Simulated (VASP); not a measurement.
# Si (Im-3m) in VASP: notebook, part 2 of 3

VASP 6.6.1. Earlier steps stand in the parts before.

### 4 Electric field gradients, PBE (volume scaled by 0.97)

Input file INCAR:

```
SYSTEM = Si
PREC     = Accurate       ! precision mode
ENCUT    = 520            ! plane-wave cutoff, eV
EDIFF    = 1E-8           ! SCF threshold, eV
ISMEAR   = -1             ! smearing method
SIGMA    = 0.05           ! smearing width, eV
LREAL    = .FALSE.        ! projectors in reciprocal space
LASPH    = .TRUE.         ! aspherical terms in the spheres
NELM     = 80             ! most SCF steps
ALGO     = Normal         ! electronic algorithm
ISIF     = 2              ! what is computed and relaxed
LWAVE    = .FALSE.        ! write WAVECAR
LCHARG   = .FALSE.        ! write CHGCAR
GGA      = PE             ! functional
LEFG     = .TRUE.       
NBANDS   = 8              ! bands
```

Input file KPOINTS:

```
Automatic mesh
0
G
  18 18 18
  0 0 0
```

Input file POSCAR:

```
Si
1.0
   -1.5259232433      1.5259232433      1.5259232433
    1.5259232433     -1.5259232433      1.5259232433
    1.5259232433      1.5259232433     -1.5259232433
Si
1
Direct
    0.0000000000      0.0000000000      0.0000000000
```

Potentials or basis: VASP PAW PBE potentials, release 64 (Si).

Run with:

```sh
$ cat potpaw_PBE.64/Si/POTCAR > POTCAR
$ mpirun -np 1 vasp_std > vasp.out
```

OUTCAR:

```text
SYSTEM = Si
   PREC = Accurate
   ENCUT = 520
   EDIFF = 1E-8
   ISMEAR = -1
   LREAL = .FALSE.
   LASPH = .TRUE.
   NELM = 80
   ISIF = 2
   GGA = PE

 ion  position               nearest neighbor table
   1  0.000  0.000  0.000-

  LATTYP: Found a body centered cubic cell.
 ALAT       =     3.0518464866

  Lattice vectors:

 A1 = (  -1.5259232433,   1.5259232433,   1.5259232433)
 A2 = (   1.5259232433,  -1.5259232433,   1.5259232433)
 A3 = (   1.5259232433,   1.5259232433,  -1.5259232433)

Analysis of symmetry for initial positions (statically):
=====================================================================
 Subroutine PRICEL returns:
 Original cell was already a primitive cell.

 Routine SETGRP: Setting up the symmetry group for a
 body centered cubic supercell.

 Subroutine GETGRP returns: Found 48 space group operations
 (whereof 48 operations were pure point group operations)
 out of a pool of 48 trial point group operations.

The static configuration has the point symmetry O_h .

Analysis of symmetry for dynamics (positions and initial velocities):
=====================================================================
 Subroutine PRICEL returns:
 Original cell was already a primitive cell.

 Routine SETGRP: Setting up the symmetry group for a
 body centered cubic supercell.

 Subroutine GETGRP returns: Found 48 space group operations
 (whereof 48 operations were pure point group operations)
 out of a pool of 48 trial point group operations.

The dynamic configuration has the point symmetry O_h .

 Subroutine INISYM returns: Found 48 space group operations
 (whereof 48 operations are pure point group operations),
 and found     1 'primitive' translations
[... 152 lines left out ...]
      4      22.0522      0.00000
      5      22.9515      0.00000
      6      22.9515      0.00000
      7      22.9515      0.00000
      8      26.7087      0.00000
[... 243 lines left out ...]
 k-point    24 :       0.3889    0.1111    0.0000
  band No.  band energies     occupation
      1       2.1573      2.00000
      2       5.5058      2.00000
      3      13.4334      0.00000
      4      16.5427      0.00000
      5      20.5694      0.00000
      6      23.1632      0.00000
      7      28.5722      0.00000
      8      30.8300      0.00000

 [... further k-points ...]

------------------------ aborting loop because EDIFF is reached ----------------------------------------

  FORCE on cell =-STRESS in cart. coord.  units (eV):
  Direction    XX          YY          ZZ          XY          YZ          ZX
  --------------------------------------------------------------------------------------
  -------------------------------------------------------------------------------------
  Total        0.2663007      0.2663007      0.2663007     -0.0000000      0.0000000     -0.0000000
  in kB       30.0209740     30.0209740     30.0209740     -0.0000000      0.0000000     -0.0000000
  external PRESSURE =      30.0209740 kB  Pullay stress =       0.0000000 kB

 VOLUME and BASIS-vectors are now :
 -----------------------------------------------------------------------------
  energy-cutoff  :      520.00
  volume of cell :       14.21
      direct lattice vectors                 reciprocal lattice vectors
    -1.525923243  1.525923243  1.525923243     0.000000000  0.327670479  0.327670479
     1.525923243 -1.525923243  1.525923243     0.327670479  0.000000000  0.327670479
     1.525923243  1.525923243 -1.525923243     0.327670479  0.327670479  0.000000000

 POSITION                                       TOTAL-FORCE (eV/Angst)
 -----------------------------------------------------------------------------------
      0.00000      0.00000      0.00000         0.000000      0.000000     -0.000000
 -----------------------------------------------------------------------------------
    total drift:                                0.000000      0.000000     -0.000000

  FREE ENERGIE OF THE ION-ELECTRON SYSTEM (eV)
  ---------------------------------------------------
  free  energy   TOTEN  =        -4.8969240650 eV

  energy  without entropy=       -4.8927143688  energy(sigma->0) =       -4.89481922

 Electric field gradients (V/A^2)
---------------------------------------------------------------------
 ion       V_xx      V_yy      V_zz      V_xy      V_xz      V_yz
---------------------------------------------------------------------
   1      -0.000     0.000     0.000    -0.000    -0.000    -0.000
---------------------------------------------------------------------

 Electric field gradients after diagonalization (V/A^2)
 (convention: |V_zz| > |V_xx| > |V_yy|)
----------------------------------------------------------------------
 ion       V_xx      V_yy      V_zz     asymmetry (V_yy - V_xx)/ V_zz
----------------------------------------------------------------------
   1       0.000     0.000    -0.000       0.000
----------------------------------------------------------------------

           NMR quadrupolar parameters

 Cq : quadrupolar parameter    Cq=e*Q*V_zz/h
 eta: asymmetry parameters     (V_yy - V_xx)/ V_zz
 Q  : nuclear electric quadrupole moment in mb (millibarn)
----------------------------------------------------------------------
 ion       Cq(MHz)       eta       Q (mb)
----------------------------------------------------------------------
   1      -0.000       0.000       1.000
----------------------------------------------------------------------
```

It took 26 s on 1 thread of Intel Xeon 6975P-C, shared host; peak memory 0.13 GiB.

What came out:

* Free energy: -4.8969 eV
* Pressure: 3.0 GPa
* Band gap on the k mesh: zero (band 2 reaches 22.05 eV, above the bottom of band 3 at 6.07 eV)

Caveat: the cell differs from its parent crystal (volume scaled by 0.97); without QUAD_EFG the Cq values of the log hold for a quadrupole moment of 1 mb, not for the nuclei.

### 5 Electric field gradients, PBE

This run uses another cell than the first one, of 14.65 Å³/atom, 1.063 times its volume.

Input file INCAR:

```
SYSTEM = Si
PREC     = Accurate       ! precision mode
ENCUT    = 520            ! plane-wave cutoff, eV
EDIFF    = 1E-8           ! SCF threshold, eV
ISMEAR   = -1             ! smearing method
SIGMA    = 0.05           ! smearing width, eV
LREAL    = .False.        ! projectors in reciprocal space
LASPH    = .True.         ! aspherical terms in the spheres
NELM     = 80             ! most SCF steps
ALGO     = Normal         ! electronic algorithm
ISIF     = 2              ! what is computed and relaxed
LWAVE    = .False.        ! write WAVECAR
LCHARG   = .False.        ! write CHGCAR
GGA      = PE             ! functional
LEFG     = .True.       
NBANDS   = 8              ! bands
```

Input file KPOINTS:

```
Automatic mesh
0
Gamma
  18 18 18
  0 0 0
```

Input file POSCAR:

```
Si
1.0
   -1.5414949641      1.5414949641      1.5414949641
    1.5414949641     -1.5414949641      1.5414949641
    1.5414949641      1.5414949641     -1.5414949641
Si
1
Direct
    0.0000000000      0.0000000000      0.0000000000
```

Potentials or basis: VASP PAW PBE potentials, release 64 (Si).

Run with:

```sh
$ cat potpaw_PBE.64/Si/POTCAR > POTCAR
$ mpirun -np 1 vasp_std > vasp.out
```

OUTCAR:

```text
SYSTEM = Si
   PREC = Accurate
   ENCUT = 520
   EDIFF = 1E-8
   ISMEAR = -1
   LREAL = .False.
   LASPH = .True.
   NELM = 80
   ISIF = 2
   GGA = PE

 ion  position               nearest neighbor table
   1  0.000  0.000  0.000-

  LATTYP: Found a body centered cubic cell.
 ALAT       =     3.0829899282

  Lattice vectors:

 A1 = (  -1.5414949641,   1.5414949641,   1.5414949641)
 A2 = (   1.5414949641,  -1.5414949641,   1.5414949641)
 A3 = (   1.5414949641,   1.5414949641,  -1.5414949641)

[... 467 lines left out ...]
    total drift:                                0.000000      0.000000     -0.000000

  FREE ENERGIE OF THE ION-ELECTRON SYSTEM (eV)
  ---------------------------------------------------
  free  energy   TOTEN  =        -4.9009669213 eV

  energy  without entropy=       -4.8968393563  energy(sigma->0) =       -4.89890314

 Electric field gradients (V/A^2)
---------------------------------------------------------------------
 ion       V_xx      V_yy      V_zz      V_xy      V_xz      V_yz
---------------------------------------------------------------------
   1       0.000     0.000     0.000    -0.000    -0.000    -0.000
---------------------------------------------------------------------

 Electric field gradients after diagonalization (V/A^2)
 (convention: |V_zz| > |V_xx| > |V_yy|)
----------------------------------------------------------------------
 ion       V_xx      V_yy      V_zz     asymmetry (V_yy - V_xx)/ V_zz
----------------------------------------------------------------------
   1       0.000     0.000    -0.000       0.000
----------------------------------------------------------------------

           NMR quadrupolar parameters

 Cq : quadrupolar parameter    Cq=e*Q*V_zz/h
 eta: asymmetry parameters     (V_yy - V_xx)/ V_zz
 Q  : nuclear electric quadrupole moment in mb (millibarn)
----------------------------------------------------------------------
 ion       Cq(MHz)       eta       Q (mb)
----------------------------------------------------------------------
   1      -0.000       0.000       1.000
----------------------------------------------------------------------
```

stdout:

```text
POSCAR found type information on POSCAR Si
 POSCAR found :  1 types and       1 ions
 scaLAPACK will be used
 LDA part: xc-table for (Slater+PW92), standard interpolation
 POSCAR, INCAR and KPOINTS ok, starting setup
 FFT: planning ... GRIDC
 FFT: planning ... GRID_SOFT
 FFT: planning ... GRID
 WAVECAR not read
 entering main loop
ion   1
```

Wall time 28 s (1 thread of Intel Xeon 6975P-C, shared host); peak memory 0.13 GiB.

What came out:

```yaml
Free_energy: -4.9010 eV
Pressure: 0.0 GPa
Band_gap_on_the_k_mesh: zero (band 2 reaches 21.25 eV, above the bottom of band 3 at 5.81 eV)
```

Caveat: without QUAD_EFG the Cq values of the log hold for a quadrupole moment of 1 mb, not for the nuclei.

### 6 Electric field gradients, PBE (volume scaled by 1.03)

Input file INCAR:

```
ALGO = Normal
EDIFF = 1E-8
ENCUT = 520
GGA = PE
ISIF = 2
ISMEAR = -1
LASPH = True
LCHARG = False
LEFG = True
LREAL = False
LWAVE = False
NBANDS = 8
NELM = 100
PREC = Accurate
SIGMA = 0.05
```

Input file KPOINTS:

```
k-points
0
Gamma
  18 18 18
```

Input file POSCAR:

```
Si
1.0
   -1.5567582832      1.5567582832      1.5567582832
    1.5567582832     -1.5567582832      1.5567582832
    1.5567582832      1.5567582832     -1.5567582832
Si
1
Direct
    0.0000000000      0.0000000000      0.0000000000
```

Potentials or basis: VASP PAW PBE potentials, release 64 (Si).

Run with:

```sh
$ cat potpaw_PBE.64/Si/POTCAR > POTCAR
$ mpirun -np 1 vasp_std > vasp.out
```

OUTCAR:

```text
EDIFF = 1E-8
   ENCUT = 520
   GGA = PE
   ISIF = 2
   ISMEAR = -1
   LASPH = True
   LREAL = False
   NELM = 100
   PREC = Accurate

 ion  position               nearest neighbor table
   1  0.000  0.000  0.000-

  LATTYP: Found a body centered cubic cell.
 ALAT       =     3.1135165664

  Lattice vectors:

 A1 = (  -1.5567582832,   1.5567582832,   1.5567582832)
 A2 = (   1.5567582832,  -1.5567582832,   1.5567582832)
 A3 = (   1.5567582832,   1.5567582832,  -1.5567582832)

Analysis of symmetry for initial positions (statically):
=====================================================================
 Subroutine PRICEL returns:
 Original cell was already a primitive cell.

 Routine SETGRP: Setting up the symmetry group for a
 body centered cubic supercell.

 Subroutine GETGRP returns: Found 48 space group operations
 (whereof 48 operations were pure point group operations)
 out of a pool of 48 trial point group operations.

The static configuration has the point symmetry O_h .

Analysis of symmetry for dynamics (positions and initial velocities):
=====================================================================
 Subroutine PRICEL returns:
 Original cell was already a primitive cell.

 Routine SETGRP: Setting up the symmetry group for a
 body centered cubic supercell.

 Subroutine GETGRP returns: Found 48 space group operations
 (whereof 48 operations were pure point group operations)
 out of a pool of 48 trial point group operations.

The dynamic configuration has the point symmetry O_h .

 Subroutine INISYM returns: Found 48 space group operations
 (whereof 48 operations are pure point group operations),
 and found     1 'primitive' translations

----------------------------------------------------------------------------------------

                                     Primitive cell

  volume of cell :      15.0912

  direct lattice vectors                    reciprocal lattice vectors
    -1.556758283  1.556758283  1.556758283     0.000000000  0.321180241  0.321180241
     1.556758283 -1.556758283  1.556758283     0.321180241  0.000000000  0.321180241
     1.556758283  1.556758283 -1.556758283     0.321180241  0.321180241  0.000000000

  length of vectors
     2.696384442  2.696384442  2.696384442     0.454217452  0.454217452  0.454217452

  position of ions in fractional coordinates (direct lattice)
     0.000000000  0.000000000  0.000000000

  ion indices of the primitive-cell ions
   primitive index   ion index
                 1           1

----------------------------------------------------------------------------------------

 KPOINTS: k-points

Automatic generation of k-mesh.
 Grid dimensions read from file:
 generate k-points for:   18   18   18

 Generating k-lattice:

[... 64 lines left out ...]
   NSW    =      0    number of steps for IOM
   IBRION =     -1    ionic relax: 0-MD 1-quasi-New 2-CG
   NFREE  =      0    steps in history (QN), initial steepest desc. (CG)
   ISIF   =      2    stress and relaxation
   ISYM   =      2    0-nonsym 1-usesym 2-fastsym
   POTIM  = 0.5000    time-step for ionic-motion
   TEBEG  =    0.0;   TEEND  =   0.0 temperature during run
   PSTRESS=    0.0 pullay stress
   NELECT =       4.0000    total number of electrons
   NUPDOWN=      -1.0000    fix difference up-down
   EMIN   =  10.00;   EMAX   =-10.00  energy-range for DOS
   EFERMI =   0.00;   METHOD = LEGACY
   ISMEAR =    -1;   SIGMA  =   0.05  broadening in eV -4-tet -1-fermi 0-gaus
   EFERMI_NEDOS =   21; number of points for ismear=-14 and -15
   IALGO  =     38    algorithm
   IMIX   =      4    mixing-type and parameters
     AMIX     =   0.40;   BMIX     =  1.00
     AMIX_MAG =   1.60;   BMIX_MAG =  1.00
  volume/ion in A,a.u.               =      15.09       101.84
  Fermi-wavevector in a.u.,A,eV,Ry     =   1.051607  1.987250 15.046386  1.105878
  Thomas-Fermi vector in A             =   2.186657
   LORBIT       =      0    0 simple, 1 ext, 2 COOP (PROOUT), +10 PAW based schemes
   GGA     = PE    functional components
   LHFCALC =     F    Hartree Fock is set to
   AEXX    =    0.0000 exact exchange contribution
   IVDW    =     0    specifies the selected vdW correction
   LEPSILON=     F    determine dielectric tensor
   LRPA    =     F    only Hartree local field effects (RPA)
 non-spin polarized calculation
  energy-cutoff  :      520.00
  volume of cell :       15.09
 maximum number of plane-waves:       420
   NGX =  9   NGY =  9   NGZ =  9

 number of electron       4.0000000 magnetization

 Free energy of the ion-electron system (eV)
  ---------------------------------------------------
  ext. energy  EPLUGINS =         0.00000000
  ---------------------------------------------------
  free energy    TOTEN  =        -4.89732613 eV

  energy without entropy =       -4.89324906  energy(sigma->0) =       -4.89528759

 E-fermi :   9.4818     XC(G=0): -11.0264

 val. band max:        9.4507405096   @ k =   0.2222   0.1667   0.1667
 cond. band min:       9.5117652656   @ k =  -0.3889   0.4444   0.2778
 fundamental gap:      0.0610247560
 Fermi energy:         9.4818213113

 k-point     1 :       0.0000    0.0000    0.0000
  band No.  band energies     occupation
      1      -4.4365      2.00000
      2      20.4915      0.00000
      3      20.4915      0.00000
      4      20.4915      0.00000
      5      21.9015      0.00000
      6      21.9015      0.00000
      7      21.9015      0.00000
      8      25.5249      0.00000
[... 243 lines left out ...]
 k-point    24 :       0.3889    0.1111    0.0000
  band No.  band energies     occupation
      1       1.6577      2.00000
      2       4.9054      2.00000
      3      12.5020      0.00000
      4      15.5249      0.00000
      5      19.4284      0.00000
      6      21.8756      0.00000
      7      27.1944      0.00000
      8      29.3440      0.00000

 [... further k-points ...]

------------------------ aborting loop because EDIFF is reached ----------------------------------------

  FORCE on cell =-STRESS in cart. coord.  units (eV):
  Direction    XX          YY          ZZ          XY          YZ          ZX
  --------------------------------------------------------------------------------------
  -------------------------------------------------------------------------------------
  Total       -0.2451564     -0.2451564     -0.2451564      0.0000000      0.0000000     -0.0000000
  in kB      -26.0273727    -26.0273727    -26.0273727      0.0000000      0.0000000     -0.0000000
  external PRESSURE =     -26.0273727 kB  Pullay stress =       0.0000000 kB

 VOLUME and BASIS-vectors are now :
 -----------------------------------------------------------------------------
  energy-cutoff  :      520.00
  volume of cell :       15.09
      direct lattice vectors                 reciprocal lattice vectors
    -1.556758283  1.556758283  1.556758283     0.000000000  0.321180241  0.321180241
     1.556758283 -1.556758283  1.556758283     0.321180241  0.000000000  0.321180241
     1.556758283  1.556758283 -1.556758283     0.321180241  0.321180241  0.000000000

 POSITION                                       TOTAL-FORCE (eV/Angst)
 -----------------------------------------------------------------------------------
      0.00000      0.00000      0.00000         0.000000     -0.000000     -0.000000
 -----------------------------------------------------------------------------------
    total drift:                                0.000000      0.000000     -0.000000

  FREE ENERGIE OF THE ION-ELECTRON SYSTEM (eV)
  ---------------------------------------------------
  free  energy   TOTEN  =        -4.8973261306 eV

  energy  without entropy=       -4.8932490594  energy(sigma->0) =       -4.89528759

 Electric field gradients (V/A^2)
---------------------------------------------------------------------
 ion       V_xx      V_yy      V_zz      V_xy      V_xz      V_yz
---------------------------------------------------------------------
   1      -0.000     0.000     0.000     0.000     0.000     0.000
---------------------------------------------------------------------

 Electric field gradients after diagonalization (V/A^2)
 (convention: |V_zz| > |V_xx| > |V_yy|)
----------------------------------------------------------------------
 ion       V_xx      V_yy      V_zz     asymmetry (V_yy - V_xx)/ V_zz
----------------------------------------------------------------------
   1      -0.000    -0.000     0.000       0.000
----------------------------------------------------------------------

           NMR quadrupolar parameters

 Cq : quadrupolar parameter    Cq=e*Q*V_zz/h
 eta: asymmetry parameters     (V_yy - V_xx)/ V_zz
 Q  : nuclear electric quadrupole moment in mb (millibarn)
----------------------------------------------------------------------
 ion       Cq(MHz)       eta       Q (mb)
----------------------------------------------------------------------
   1       0.000       0.000       1.000
----------------------------------------------------------------------
```

Run time: 27 s. Hardware: 1 thread of Intel Xeon 6975P-C, shared host; peak memory 0.13 GiB.

Results:

* Free energy: -4.8973 eV
* Pressure: -2.6 GPa
* Band gap on the k mesh: zero (band 2 reaches 20.49 eV, above the bottom of band 3 at 5.56 eV)

Levels at points of the mesh, in eV from the Fermi level:
```csv
k point,band 1,band 2,band 3,band 4,band 5,band 6,band 7
"(0.00, 0.00, 0.00)",-13.92,11.01,11.01,11.01,12.42,12.42,12.42
"(0.50, 0.00, 0.00)",-6.81,-6.29,5.31,7.61,7.92,9.67,19.93
"(0.50, 0.50, 0.50)",-0.46,-0.46,-0.46,0.84,2.49,2.49,24.20
```

Caveat: the cell differs from its parent crystal (volume scaled by 1.03); without QUAD_EFG the Cq values of the log hold for a quadrupole moment of 1 mb, not for the nuclei.

[end of part 2 of 3]
